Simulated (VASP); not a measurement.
# AlSi16 (a cell with a defect) in VASP: relaxation of the atoms with PBEsol

Aim: the relaxation of the atoms of AlSi16 (a cell with a defect) with PBEsol.

All numbers are computed with VASP 6.6.1; they aren't measurements. Logs are shortened: lines on timing, memory, paths and dates and some standing lists are left out, and cuts for length are marked.

### Step 1. The cell of the first run

The cell holds a defect, 17 atoms: a = 7.679 Å, b = 7.679 Å, c = 7.679 Å, α = 60.00°, β = 60.00°, γ = 60.00°.

### Step 2. Relaxation of the atoms, PBEsol, collinear spin

File INCAR:

```
  PREC = Accurate
  ENCUT = 520
  EDIFF = 1E-6
  ISMEAR = -1
  SIGMA = 0.02
  LREAL = Auto
  LASPH = T
  NELM = 150
  ALGO = Normal
  ISIF = 2
  LWAVE = F
  LCHARG = F
  ISPIN = 2
  MAGMOM = 0 0 0 0 0 0 0 0 0 0 0 0 0 0 0 0 1
  LORBIT = 11
  GGA = PS
  IBRION = 2
  NSW = 45
  EDIFFG = -0.08
  KPAR = 2
```

File KPOINTS:

```
regular mesh
0
Gamma
  2 2 2
```

File POSCAR:

```
AlSi16
1.0
    0.0000000000      5.4300000000      5.4300000000
    5.4300000000      0.0000000000      5.4300000000
    5.4300000000      5.4300000000      0.0000000000
Si Al
16 1
Direct
    0.0000000000      0.0000000000      0.0000000000
    0.1250000000      0.1250000000      0.1250000000
    0.0000000000      0.0000000000      0.5000000000
    0.1250000000      0.1250000000      0.6250000000
    0.0000000000      0.5000000000      0.0000000000
    0.1250000000      0.6250000000      0.1250000000
    0.0000000000      0.5000000000      0.5000000000
    0.1250000000      0.6250000000      0.6250000000
    0.5000000000      0.0000000000      0.0000000000
    0.6250000000      0.1250000000      0.1250000000
    0.5000000000      0.0000000000      0.5000000000
    0.6250000000      0.1250000000      0.6250000000
    0.5000000000      0.5000000000      0.0000000000
    0.6250000000      0.6250000000      0.1250000000
    0.5000000000      0.5000000000      0.5000000000
    0.6250000000      0.6250000000      0.6250000000
    0.8820739000      0.8667391000      0.8678795000
```

Potentials or basis: VASP PAW PBE potentials, release 64 (Si, Al).

The run is started by

```bash
$ cat potpaw_PBE.64/Si/POTCAR potpaw_PBE.64/Al/POTCAR > POTCAR
$ mpirun -np 4 vasp_std > vasp.out
```

OUTCAR:

```text
PREC = Accurate
   ENCUT = 520
   EDIFF = 1E-6
   ISMEAR = -1
   LREAL = Auto
   LASPH = T
   NELM = 150
   ISIF = 2
   ISPIN = 2
   LORBIT = 11
   GGA = PS
   IBRION = 2
   NSW = 45
   EDIFFG = -0.08

 ion  position               nearest neighbor table
   1  0.000  0.000  0.000-   2 2.35   4 2.35   6 2.35  10 2.35  17 2.40
   2  0.125  0.125  0.125-   1 2.35   3 2.35   5 2.35   9 2.35
   3  0.000  0.000  0.500-  17 2.31   4 2.35   8 2.35  12 2.35   2 2.35
   4  0.125  0.125  0.625-   1 2.35   3 2.35   7 2.35  11 2.35  17 2.72
   5  0.000  0.500  0.000-  17 2.30   6 2.35   8 2.35  14 2.35   2 2.35
   6  0.125  0.625  0.125-   1 2.35   5 2.35   7 2.35  13 2.35  17 2.72
   7  0.000  0.500  0.500-   4 2.35   6 2.35   8 2.35  16 2.35
   8  0.125  0.625  0.625-   3 2.35   5 2.35   7 2.35  15 2.35  17 2.63
   9  0.500  0.000  0.000-   2 2.35  10 2.35  12 2.35  14 2.35  17 2.40
  10  0.625  0.125  0.125-   1 2.35   9 2.35  11 2.35  13 2.35  17 2.80
  11  0.500  0.000  0.500-   4 2.35  10 2.35  12 2.35  16 2.35
  12  0.625  0.125  0.625-   3 2.35   9 2.35  11 2.35  15 2.35  17 2.72
  13  0.500  0.500  0.000-   6 2.35  10 2.35  14 2.35  16 2.35
  14  0.625  0.625  0.125-   5 2.35   9 2.35  13 2.35  15 2.35  17 2.71
  15  0.500  0.500  0.500-   8 2.35  12 2.35  14 2.35  16 2.35
  16  0.625  0.625  0.625-   7 2.35  11 2.35  13 2.35  15 2.35
  17  0.882  0.867  0.868-   5 2.30   3 2.31   9 2.40   1 2.40   8 2.63  14 2.71  12 2.72   6 2.72
                             4 2.72  10 2.80

  LATTYP: Found a face centered cubic cell.
 ALAT       =    10.8600000000

  Lattice vectors:

 A1 = (   0.0000000000,   5.4300000000,   5.4300000000)
 A2 = (   5.4300000000,   0.0000000000,   5.4300000000)
 A3 = (   5.4300000000,   5.4300000000,   0.0000000000)

Analysis of symmetry for initial positions (statically):
=====================================================================
 Subroutine PRICEL returns:
 Original cell was already a primitive cell.

 Routine SETGRP: Setting up the symmetry group for a
 face centered cubic supercell.

 Subroutine GETGRP returns: Found  1 space group operations
 (whereof  1 operations were pure point group operations)
 out of a pool of 48 trial point group operations.

The static configuration has the point symmetry C_1 .

Analysis of symmetry for dynamics (positions and initial velocities):
=====================================================================
 Subroutine PRICEL returns:
 Original cell was already a primitive cell.

 Routine SETGRP: Setting up the symmetry group for a
 face centered cubic supercell.

 Subroutine GETGRP returns: Found  1 space group operations
 (whereof  1 operations were pure point group operations)
 out of a pool of 48 trial point group operations.

The dynamic configuration has the point symmetry C_1 .

Analysis of structural, dynamic, and magnetic symmetry:
=====================================================================
 Subroutine PRICEL returns:
 Original cell was already a primitive cell.

 Routine SETGRP: Setting up the symmetry group for a
 face centered cubic supercell.

 Subroutine GETGRP returns: Found  1 space group operations
 (whereof  1 operations were pure point group operations)
 out of a pool of 48 trial point group operations.

The overall configuration has the point symmetry C_1 .

 Subroutine INISYM returns: Found  1 space group operations
 (whereof  1 operations are pure point group operations),
 and found     1 'primitive' translations

----------------------------------------------------------------------------------------

                                     Primitive cell

  volume of cell :     320.2060

  direct lattice vectors                    reciprocal lattice vectors
     0.000000000  5.430000000  5.430000000    -0.092081031  0.092081031  0.092081031
     5.430000000  0.000000000  5.430000000     0.092081031 -0.092081031  0.092081031
     5.430000000  5.430000000  0.000000000     0.092081031  0.092081031 -0.092081031

  length of vectors
     7.679179644  7.679179644  7.679179644     0.159489025  0.159489025  0.159489025

[... 54 lines left out ...]
  Length of vectors
     0.079744512  0.079744512  0.079744512

  Shift w.r.t. Gamma in fractional coordinates (k-lattice)
     0.000000000  0.000000000  0.000000000

 Subroutine IBZKPT returns following result:
 ===========================================

 Found      8 irreducible k-points:

 Following reciprocal coordinates:
            Coordinates               Weight
  0.000000  0.000000  0.000000      1.000000
  0.500000  0.000000  0.000000      1.000000
  0.000000  0.500000  0.000000      1.000000
  0.000000  0.000000  0.500000      1.000000
  0.500000  0.500000  0.500000      1.000000
  0.500000  0.500000  0.000000      1.000000
  0.000000  0.500000  0.500000      1.000000
  0.500000  0.000000  0.500000      1.000000
   k-points           NKPTS =      8   k-points in BZ     NKDIM =      8   number of bands    NBANDS=     44
   number of dos      NEDOS =    301   number of ions     NIONS =     17
   total plane-waves  NPLWV = 216000
   dimension x,y,z NGX =    60 NGY =   60 NGZ =   60
   dimension x,y,z NGXF=   120 NGYF=  120 NGZF=  120
   ions per type =              16   1
   NGX,Y,Z   is equivalent  to a cutoff of  12.99, 12.99, 12.99 a.u.
   NGXF,Y,Z  is equivalent  to a cutoff of  25.98, 25.98, 25.98 a.u.
 SYSTEM =  unknown system
   PREC   = accura    normal or accurate (medium, high low for compatibility)
   ISTART =      0    job   : 0-new  1-cont  2-samecut
   ICHARG =      2    charge: 1-file 2-atom 10-const
   ISPIN  =      2    spin polarized calculation?
   LNONCOLLINEAR =      F non collinear calculations
   LSORBIT =      F    spin-orbit coupling
   LASPH  =      T    aspherical Exc in radial PAW
   ENCUT  =  520.0 eV  38.22 Ry    6.18 a.u.  14.28 14.28 14.28*2*pi/ulx,y,z
   NELM   =    150;   NELMIN=  2; NELMDL= -5     # of ELM steps
   EDIFF  = 0.1E-05   stopping-criterion for ELM
   LREAL  =      T    real-space projection
   EDIFFG = -.8E-01   stopping-criterion for IOM
   NSW    =     45    number of steps for IOM
   IBRION =      2    ionic relax: 0-MD 1-quasi-New 2-CG
   NFREE  =      1    steps in history (QN), initial steepest desc. (CG)
   ISIF   =      2    stress and relaxation
   ISYM   =      2    0-nonsym 1-usesym 2-fastsym
   POTIM  = 0.5000    time-step for ionic-motion
   TEBEG  =    0.0;   TEEND  =   0.0 temperature during run
   PSTRESS=    0.0 pullay stress
   NELECT =      67.0000    total number of electrons
   NUPDOWN=      -1.0000    fix difference up-down
   EMIN   =  10.00;   EMAX   =-10.00  energy-range for DOS
   EFERMI =   0.00;   METHOD = LEGACY
   ISMEAR =    -1;   SIGMA  =   0.02  broadening in eV -4-tet -1-fermi 0-gaus
   EFERMI_NEDOS =   21; number of points for ismear=-14 and -15
   IALGO  =     38    algorithm
   IMIX   =      4    mixing-type and parameters
     AMIX     =   0.40;   BMIX     =  1.00
     AMIX_MAG =   1.60;   BMIX_MAG =  1.00
  volume/ion in A,a.u.               =      18.84       127.11
  Fermi-wavevector in a.u.,A,eV,Ry     =   0.971904  1.836632 12.852022  0.944597
  Thomas-Fermi vector in A             =   2.102159
   LORBIT       =     11    0 simple, 1 ext, 2 COOP (PROOUT), +10 PAW based schemes
   GGA     = PS    functional components
   LHFCALC =     F    Hartree Fock is set to
   AEXX    =    0.0000 exact exchange contribution
   IVDW    =     0    specifies the selected vdW correction
   LEPSILON=     F    determine dielectric tensor
   LRPA    =     F    only Hartree local field effects (RPA)
 conjugate gradient relaxation of ions
 spin polarized calculation
  energy-cutoff  :      520.00
  volume of cell :      320.21
 maximum number of plane-waves:      8646
 NGX is ok and might be reduce to    60

--------------------------------------- Ionic step        1  -------------------------------------------

 number of electron      67.0000003 magnetization       0.0225220

 Free energy of the ion-electron system (eV)
  ---------------------------------------------------
  ext. energy  EPLUGINS =         0.00000000
  ---------------------------------------------------
  free energy    TOTEN  =       -92.19223731 eV

  energy without entropy =      -92.17898455  energy(sigma->0) =      -92.18561093

------------------------ aborting loop because EDIFF is reached ----------------------------------------

  FORCE on cell =-STRESS in cart. coord.  units (eV):
  Direction    XX          YY          ZZ          XY          YZ          ZX
  --------------------------------------------------------------------------------------
  -------------------------------------------------------------------------------------
  Total        8.8586536      8.7887465      8.7902565     -0.0726440     -0.9330216     -0.0075598
  in kB       44.3250076     43.9752216     43.9827770     -0.3634802     -4.6684510     -0.0378261
  external PRESSURE =      44.0943354 kB  Pullay stress =       0.0000000 kB
[... 242 lines left out ...]
--------------------------------------- Ionic step        6  -------------------------------------------

 number of electron      67.0000001 magnetization       0.0000974

 Free energy of the ion-electron system (eV)
  ---------------------------------------------------
  ext. energy  EPLUGINS =         0.00000000
  ---------------------------------------------------
  free energy    TOTEN  =       -92.54509575 eV

  energy without entropy =      -92.53814999  energy(sigma->0) =      -92.54162287

 E-fermi :   6.7526     XC(G=0):  -9.7878

 val. band max:        6.7512913156   @ k =   0.0000   0.0000   0.0000
 cond. band min:       6.7539616197   @ k =   0.0000   0.0000   0.0000
 fundamental gap:      0.0026703041
 Fermi energy:         6.7526357058

 spin component 1

 k-point     1 :       0.0000    0.0000    0.0000
  band No.  band energies     occupation
      1      -6.0717      1.00000
      2      -3.6036      1.00000
      3      -3.5889      1.00000
      4      -3.5877      1.00000
      5      -3.5860      1.00000
      6      -2.4624      1.00000
[... 365 lines left out ...]
     43       9.9904      0.00000
     44      10.2445      0.00000
 Fermi energy:         6.7526357058

 spin component 2

 k-point     1 :       0.0000    0.0000    0.0000
  band No.  band energies     occupation
      1      -6.0717      1.00000
      2      -3.6036      1.00000
      3      -3.5889      1.00000
      4      -3.5877      1.00000
      5      -3.5860      1.00000
      6      -2.4624      1.00000
[... 409 lines left out ...]
  FREE ENERGIE OF THE ION-ELECTRON SYSTEM (eV)
  ---------------------------------------------------
  free  energy   TOTEN  =       -92.5450957515 eV

  energy  without entropy=      -92.5381499926  energy(sigma->0) =      -92.54162287

 reached required accuracy - stopping structural energy minimisation

 total charge

# of ion       s       p       d       tot
------------------------------------------
    1        0.758   0.949   0.000   1.708
    2        0.763   0.988   0.000   1.751
    3        0.760   0.946   0.000   1.706
    4        0.744   0.927   0.000   1.671
    5        0.760   0.946   0.000   1.706
    6        0.744   0.927   0.000   1.671
[... 9 lines left out ...]
   16        0.737   0.968   0.000   1.705
   17        0.505   0.337   0.000   0.842
--------------------------------------------------
tot         12.492  15.433   0.000  27.925

 magnetization (x)

# of ion       s       p       d       tot
------------------------------------------
    1       -0.000   0.000   0.000   0.000
    2       -0.000  -0.000   0.000  -0.000
    3        0.000   0.000   0.000   0.000
    4        0.000  -0.000   0.000   0.000
    5        0.000   0.000   0.000   0.000
    6        0.000  -0.000   0.000   0.000
[... 9 lines left out ...]
   16       -0.000  -0.000   0.000  -0.000
   17       -0.000  -0.000   0.000  -0.000
--------------------------------------------------
tot          0.000   0.000   0.000   0.000
```

It took 7 min on 4 MPI ranks of Intel Xeon Platinum 8488C (Sapphire Rapids), shared host; peak memory 0.46 GiB.

What came out:

```yaml
Free_energy: -92.5451 eV
Energy_gained_by_relaxing: 20.8 meV/atom
Ionic_steps: 6
Pressure_after_relaxing: 3.6 GPa
Largest_force_after_relaxing: 0.080 eV/Å
Net_moment: 0.00 μB per cell
Valence_electrons_inside_the_program's_atomic_spheres: Si 1.71, 1.75, 1.67, 1.69 (each value once); Al 0.84
```

Forces in eV/Å, atoms in the order of the input:
```
Si  -0.019  0.000 -0.001
Si   0.006 -0.001  0.000
Si  -0.013  0.007 -0.009
Si  -0.015 -0.013 -0.002
Si  -0.012 -0.009  0.007
Si  -0.016 -0.003 -0.014
Si   0.003  0.008  0.008
Si   0.011  0.001 -0.001
Si  -0.020  0.001  0.000
Si   0.004 -0.001 -0.001
Si   0.008  0.000  0.001
Si  -0.013  0.003  0.012
Si   0.009  0.001  0.000
Si  -0.014  0.013  0.003
Si   0.002 -0.008 -0.008
Si   0.000  0.000  0.000
Al   0.079  0.001  0.006
```

The path:
```tsv
step	energy change (eV)	largest force (eV/Å)	pressure (GPa)
1	0.0000	2.0426	4.41
2	-0.3425	0.3409	3.64
3	-0.3425	0.3450	3.63
4	-0.3512	0.1590	3.62
5	-0.3513	0.1488	3.62
6	-0.3529	0.0796	3.62
```

Final structure:
```
CELL_PARAMETERS angstrom
0.00000 5.43000 5.43000
5.43000 0.00000 5.43000
5.43000 5.43000 0.00000
ATOMIC_POSITIONS crystal
Si 0.00353 0.00386 0.00384
Si 0.12655 0.12319 0.12345
Si 0.00477 0.00527 0.48524
Si 0.12644 0.12631 0.62351
Si 0.00486 0.48498 0.00535
Si 0.12646 0.62348 0.12633
Si 0.99596 0.50113 0.50116
Si 0.12679 0.62320 0.62322
Si 0.48848 0.00397 0.00395
Si 0.62388 0.12611 0.12612
Si 0.50135 0.99622 0.50103
Si 0.62371 0.12633 0.62348
Si 0.50137 0.50102 0.99621
Si 0.62370 0.62345 0.12636
Si 0.50173 0.50115 0.50118
Si 0.62492 0.62509 0.62509
Al 0.87758 0.87198 0.87236
```

Caveat: the k points lie up to 0.50 Å⁻¹ apart; the PAW data sets were made with another functional, which shifts forces and pressure a little; the relaxation stopped at a loose force limit of 0.08 eV/Å, so its end isn't a converged minimum.
